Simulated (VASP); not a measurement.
NaCl: single point with PBE

NaCl:

```
CELL_PARAMETERS angstrom
0.00000 2.84824 2.84824
2.84824 0.00000 2.84824
2.84824 2.84824 0.00000
ATOMIC_POSITIONS crystal
Na 0.00000 0.00000 0.00000
Cl 0.50000 0.50000 0.50000
```

```
Program                : VASP 6.6.1
Task                   : single point
Functional             : PBE
Potentials or basis    : VASP PAW PBE potentials, release 64 (Na_pv, Cl)
Cutoff                 : 500 eV
k mesh                 : 8 × 8 × 8
Occupations            : gaussian, width 0.02 eV
Spin                   : no spin polarisation
Dipole correction      : no
Further INCAR settings : ALGO = Normal; EDIFF = 1e-06; NBANDS = 14
```

```json
{
  "Pressure": "-0.1 GPa",
  "Band gap on the k mesh": "4.99 eV, direct"
}
```

Levels at points of the mesh, in eV from the valence-band top:
```csv
k point,band 4,band 5,band 6,band 7,band 8,band 9,band 10,band 11
"(0.00, 0.00, 0.00)",-12.59,0.00,0.00,0.00,4.99,11.09,11.09,11.09
"(0.50, 0.00, 0.00)",-12.29,-1.84,-0.25,-0.25,7.22,10.38,10.90,10.90
"(0.50, 0.50, 0.00)",-12.24,-1.58,-0.57,-0.57,7.45,8.10,11.11,14.51
```

Run time: 17 s on 1 thread of Intel(R) Xeon(R) Platinum 8488C (Sapphire Rapids), on a shared host, peak memory 0.16 GiB.

A k mesh can miss the band edges.
